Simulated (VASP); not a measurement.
Wanted: the native input for a VASP 6.6.1 run.

```
Task                   : single point
Functional             : r2SCAN
Potentials or basis    : VASP PAW PBE potentials, release 64 (Al, Cu)
Cutoff                 : 660 eV
k mesh                 : 6 × 6 × 6
Occupations            : gaussian, width 0.1 eV
Spin                   : no spin polarisation
Dipole correction      : no
Further INCAR settings : ALGO = Normal; EDIFF = 1e-06; NBANDS = 26
```

The system is Al2Cu.

```xyz
6
Lattice="-2.9989 2.9989 2.3927 2.9989 -2.9989 2.3927 2.9989 2.9989 -2.3927" Properties=species:S:1:pos:R:3 pbc="T T T"
Al    0.9513    2.0476    2.3927
Al    0.9513    3.9502    0.0000
Al    2.0476   -0.9513    2.3927
Al    2.0476    0.9513    0.0000
Cu    0.0000    0.0000    1.1964
Cu    0.0000    0.0000    3.5891
```

The input as run:

POSCAR

```
Al2Cu
1.0
   -2.9988978291      2.9988978291      2.3927372905
    2.9988978291     -2.9988978291      2.3927372905
    2.9988978291      2.9988978291     -2.3927372905
Al Cu
4 2
Direct
    0.8413930800      0.6586069200      0.5000000000
    0.6586069200      0.1586069200      0.8172138300
    0.3413930800      0.8413930800      0.1827861700
    0.1586069200      0.3413930800      0.5000000000
    0.2500000000      0.2500000000      0.0000000000
    0.7500000000      0.7500000000      0.0000000000
```

INCAR.step1

```
SYSTEM = Al2Cu
  PREC = Accurate
  ENCUT = 660
  ISMEAR = 0
  SIGMA = 0.1
  LREAL = .False.
  LASPH = .True.
  NELM = 120
  NBANDS = 26
  GGA = PE
  ALGO = Normal
  EDIFF = 1E-5
  LWAVE = .True.
  LCHARG = .False.
  GGA_COMPAT = .False.
```

INCAR.step2

```
SYSTEM = Al2Cu
  PREC = Accurate
  ENCUT = 660
  EDIFF = 1E-6
  ISMEAR = 0
  SIGMA = 0.1
  LREAL = .False.
  LASPH = .True.
  NELM = 120
  ALGO = Normal
  ISIF = 2
  LWAVE = .False.
  LCHARG = .False.
  METAGGA = R2SCAN
  LMIXTAU = .True.
  NBANDS = 26
  ISTART = 1
  GGA_COMPAT = .False.
```

KPOINTS

```
regular mesh
0
Gamma
  6 6 6
  0 0 0
```

Potentials or basis: VASP PAW PBE potentials, release 64 (Al, Cu).

Command:

```sh
$ cat potpaw_PBE.64/Al/POTCAR potpaw_PBE.64/Cu/POTCAR > POTCAR
$ cp INCAR.step1 INCAR
$ mpirun -np 1 vasp_std > vasp.out
$ cp INCAR.step2 INCAR
$ mpirun -np 1 vasp_std > vasp.out
```

It gave:

| Quantity | Value |
| --- | --- |
| Pressure | 0.2 GPa |
| Largest force | 0.043 eV/Å |
| Band gap on the k mesh | zero (bands 17 and 18 overlap by 4.47 eV) |

Caveat: the PAW data sets were made with another functional, which shifts forces and pressure a little.

It took 7.4 min on 1 thread of Intel(R) Xeon(R) Processor (Emerald Rapids), with other jobs on the host, peak memory 0.33 GiB.
